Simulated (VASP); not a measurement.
Runs of VASP 6.6.1 on Ti. The structure is that of space group Immm (No. 71), or close to it. The cells are those of the table. 

```tsv
cell	further INCAR settings	gap on the mesh (eV)	pressure (GPa)
a = 2.656, b = 2.875, c = 2.875 Å, angles 64.9, 62.5, 62.5°, 1 atom	ALGO = Fast; EDIFF = 1e-07; NBANDS = 12	none	4.9
a = 3.032, b = 2.873, c = 2.873 Å, angles 56.3, 58.1, 58.1°, 1 atom	ALGO = Fast; EDIFF = 1e-06; NBANDS = 12	none	(a)
a = 3.005, b = 2.872, c = 2.872 Å, angles 56.9, 58.5, 58.5°, 1 atom	ALGO = Fast; EDIFF = 1e-06; NBANDS = 12	none	4.5
a = 3.059, b = 2.874, c = 2.874 Å, angles 55.6, 57.8, 57.8°, 1 atom	ALGO = Fast; EDIFF = 1e-06; NBANDS = 12	none	4.8
```

Alike in all rows: task single point; level PBE; potentials or basis VASP PAW PBE potentials, release 64 (Ti_sv); no spin polarisation; k mesh 20 × 20 × 20; cutoff (eV) 520; smearing gaussian 0.15 eV.

Q: Fill in the values left out.

A: (a) 4.6.

Caveats: the cell stands under pressure.

A gap of «none» marks levels without a gap at the run's occupations.

Time and hardware: 4 timed runs behind this (PBE single point) took 3.4 to 6.5 min of wall time each, on one MPI rank of Intel Xeon Platinum 8488C (Sapphire Rapids). Launch command: `mpirun -np 1 vasp_std > vasp.out`. The hosts were shared, so the times are rough.
